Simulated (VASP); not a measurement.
# MgZrH4 (P4/mmm) in VASP: further runs, part 2 of 2

VASP 6.6.1.

### 4 Single point, PBE

This run uses another cell than the first one, of 25.71 Å³/atom.

INCAR reads:

```
SYSTEM = MgZrH4
  ALGO = Normal
  EDIFF = 1E-6
  ENCUT = 600
  GGA = PE
  GGA_COMPAT = .FALSE.
  ISIF = 2
  ISMEAR = 0
  LASPH = .TRUE.
  LCHARG = .FALSE.
  LREAL = .FALSE.
  LWAVE = .FALSE.
  NBANDS = 18
  NELM = 120
  PREC = Accurate
  SIGMA = 0.15
```

KPOINTS reads:

```
k-points
0
G
  3 3 3
  0 0 0
```

POSCAR reads:

```
MgZrH4
1.0
    5.0622528704      0.0000000000      0.0000000000
    0.0000000000      5.0622528704      0.0000000000
    0.0000000000      0.0000000000      6.0190266244
Mg Zr H
1 1 4
Direct
    0.0000000000      0.0000000000      0.0000000000
    0.0000000000      0.0000000000      0.5000000000
    0.5785687095      0.0000000000      0.0000000000
    0.4214312905      0.0000000000      0.0000000000
    0.0000000000      0.5785687095      0.0000000000
    0.0000000000      0.4214312905      0.0000000000
```

Potentials or basis: VASP PAW PBE potentials, release 64 (Mg, Zr_sv, H).

Command:

```
$ cat potpaw_PBE.64/Mg/POTCAR potpaw_PBE.64/Zr_sv/POTCAR potpaw_PBE.64/H/POTCAR > POTCAR
$ mpirun -np 1 vasp_std > vasp.out
```

OUTCAR:

```text
SYSTEM = MgZrH4
   EDIFF = 1E-6
   ENCUT = 600
   GGA = PE
   ISIF = 2
   ISMEAR = 0
   LASPH = .TRUE.
   LREAL = .FALSE.
   NELM = 120
   PREC = Accurate

 ion  position               nearest neighbor table
   1  0.000  0.000  0.000-   3 2.13   4 2.13   5 2.13   6 2.13   2 3.01   2 3.01
   2  0.000  0.000  0.500-   1 3.01   1 3.01
   3  0.579  0.000  0.000-   4 0.80   1 2.13
   4  0.421  0.000  0.000-   3 0.80   1 2.13
   5  0.000  0.579  0.000-   6 0.80   1 2.13
   6  0.000  0.421  0.000-   5 0.80   1 2.13

  LATTYP: Found a simple tetragonal cell.
 ALAT       =     5.0622528704
 C/A-ratio  =     1.1890015727

  Lattice vectors:

 A1 = (   5.0622528704,   0.0000000000,   0.0000000000)
 A2 = (   0.0000000000,   5.0622528704,   0.0000000000)
 A3 = (   0.0000000000,   0.0000000000,   6.0190266244)

Analysis of symmetry for initial positions (statically):
=====================================================================
 Subroutine PRICEL returns:
[... 162 lines left out ...]
 val. band max:        0.1199673316   @ k =   0.3333   0.0000   0.3333
 cond. band min:       0.1611299168   @ k =   0.3333   0.3333   0.3333
 fundamental gap:      0.0411625852
 Fermi energy:         0.1469833550

 k-point     1 :       0.0000    0.0000    0.0000
  band No.  band energies     occupation
      1     -50.1362      2.00000
      2     -28.2395      2.00000
      3     -28.2395      2.00000
      4     -27.8817      2.00000
      5      -8.2697      2.00000
      6      -7.1257      2.00000
[... 103 lines left out ...]
      5      -7.7602      2.00000
      6      -7.4662      2.00000
[... 10 lines left out ...]
     17       4.0905      0.00000
     18       4.8013      0.00000

------------------------ aborting loop because EDIFF is reached ----------------------------------------

  FORCE on cell =-STRESS in cart. coord.  units (eV):
  Direction    XX          YY          ZZ          XY          YZ          ZX
  --------------------------------------------------------------------------------------
  -------------------------------------------------------------------------------------
  Total        0.1218174      0.1218174      0.0533752      0.0000000      0.0000000     -0.0000000
  in kB        1.2653363      1.2653363      0.5544167      0.0000000      0.0000000     -0.0000000
  external PRESSURE =       1.0283631 kB  Pullay stress =       0.0000000 kB

 VOLUME and BASIS-vectors are now :
 -----------------------------------------------------------------------------
  energy-cutoff  :      600.00
  volume of cell :      154.25
      direct lattice vectors                 reciprocal lattice vectors
     5.062252870  0.000000000  0.000000000     0.197540507  0.000000000  0.000000000
     0.000000000  5.062252870  0.000000000     0.000000000  0.197540507  0.000000000
     0.000000000  0.000000000  6.019026624     0.000000000  0.000000000  0.166139820

 POSITION                                       TOTAL-FORCE (eV/Angst)
 -----------------------------------------------------------------------------------
      0.00000      0.00000      0.00000         0.000000      0.000000     -0.000000
      0.00000      0.00000      3.00951         0.000000      0.000000     -0.000000
      2.92886      0.00000      0.00000         0.003921     -0.000000      0.000000
      2.13339      0.00000      0.00000        -0.003921      0.000000     -0.000000
      0.00000      2.92886      0.00000         0.000000      0.003921     -0.000000
      0.00000      2.13339      0.00000        -0.000000     -0.003921      0.000000
 -----------------------------------------------------------------------------------
    total drift:                               -0.000000     -0.000000      0.000000

  FREE ENERGIE OF THE ION-ELECTRON SYSTEM (eV)
  ---------------------------------------------------
  free  energy   TOTEN  =       -16.7757247387 eV

  energy  without entropy=      -16.6290174958  energy(sigma->0) =      -16.70237112
```

OSZICAR:

```text
N       E                     dE             d eps       ncg     rms          rms(c)
DAV:   1     0.126178570076E+03    0.12618E+03   -0.79707E+03   216   0.876E+02
DAV:   2    -0.820409404796E+01   -0.13438E+03   -0.13031E+03   262   0.214E+02
DAV:   3    -0.189818401848E+02   -0.10778E+02   -0.10595E+02   398   0.522E+01
DAV:   4    -0.193607614422E+02   -0.37892E+00   -0.37588E+00   256   0.915E+00
DAV:   5    -0.193866513825E+02   -0.25890E-01   -0.25865E-01   332   0.157E+00    0.792E+00
DAV:   6    -0.174218983677E+02    0.19648E+01   -0.23008E+01   248   0.104E+01    0.471E+00
DAV:   7    -0.168522598105E+02    0.56964E+00   -0.29074E+00   232   0.577E+00    0.220E+00
DAV:   8    -0.167782634978E+02    0.73996E-01   -0.23858E-01   256   0.230E+00    0.724E-01
DAV:   9    -0.167748192463E+02    0.34443E-02   -0.32044E-02   230   0.819E-01    0.326E-01
DAV:  10    -0.167749861981E+02   -0.16695E-03   -0.27990E-03   256   0.296E-01    0.134E-01
DAV:  11    -0.167755532251E+02   -0.56703E-03   -0.15061E-03   228   0.181E-01    0.319E-02
DAV:  12    -0.167757057278E+02   -0.15250E-03   -0.15604E-04   252   0.593E-02    0.183E-02
DAV:  13    -0.167757243247E+02   -0.18597E-04   -0.60715E-05   256   0.351E-02    0.910E-03
DAV:  14    -0.167757247387E+02   -0.41405E-06   -0.96712E-06   250   0.144E-02
   1 F= -.16775725E+02 E0= -.16702371E+02  d E =-.146707E+00
```

It took 22 s on 1 thread of Intel Xeon 8481C, shared host; peak memory 0.26 GiB.

What came out:

| Property | Result |
| --- | --- |
| Free energy | -16.7757 eV |
| Pressure | 0.1 GPa |
| Largest force | 0.004 eV/Å |
| Band gap on the k mesh | zero (bands 9 and 10 overlap by 0.23 eV) |

Forces on the atoms (eV/Å):
```
Mg   0.000  0.000  0.000
Zr   0.000  0.000  0.000
H    0.004  0.000  0.000
H   -0.004  0.000  0.000
H    0.000  0.004  0.000
H    0.000 -0.004  0.000
```

Levels at points of the mesh, in eV from the Fermi level:
| k point | band 6 | band 7 | band 8 | band 9 | band 10 | band 11 |
| --- | --- | --- | --- | --- | --- | --- |
| (0.00, 0.00, 0.00) | -7.27 | -1.77 | -0.65 | -0.07 | 0.37 | 0.37 |

Caveat: the k points lie up to 0.41 Å⁻¹ apart.

### 5 Summary

| task | cell | k mesh | gap on the mesh (eV) | pressure (GPa) | largest force (eV/Å) |
| --- | --- | --- | --- | --- | --- |
| relaxation of cell and atoms | relaxed from a = 3.142, b = 3.142, c = 5.338 Å, 6 atoms, atomic positions A | 4 × 4 × 2 | none | 0.7 | 0.04 |
| relaxation of cell and atoms | relaxed from a = 3.535, b = 3.535, c = 5.063 Å, 6 atoms, atomic positions B | 3 × 3 × 3 | none | -0.3 | 0.02 |
| single point | a = 5.062, b = 5.062, c = 6.019 Å, 6 atoms, atomic positions C | 3 × 3 × 3 | none | 0.1 | - |

Alike in all rows: level PBE; potentials or basis VASP PAW PBE potentials, release 64 (Mg, Zr_sv, H); no spin polarisation; cutoff (eV) 600; smearing gaussian 0.15 eV.

Caveats: all runs use coarse meshes; the relaxation stopped at a loose force limit of 0.08 eV/Å, so its end isn't a converged minimum (at least some runs); the volume moved by over 15 % at a fixed basis, so the end points are rough (at least some runs).

Absolute energies hang on the potentials; compare differences alone.

The gap in the log of VASP goes by the Fermi energy; the results here count the filled bands.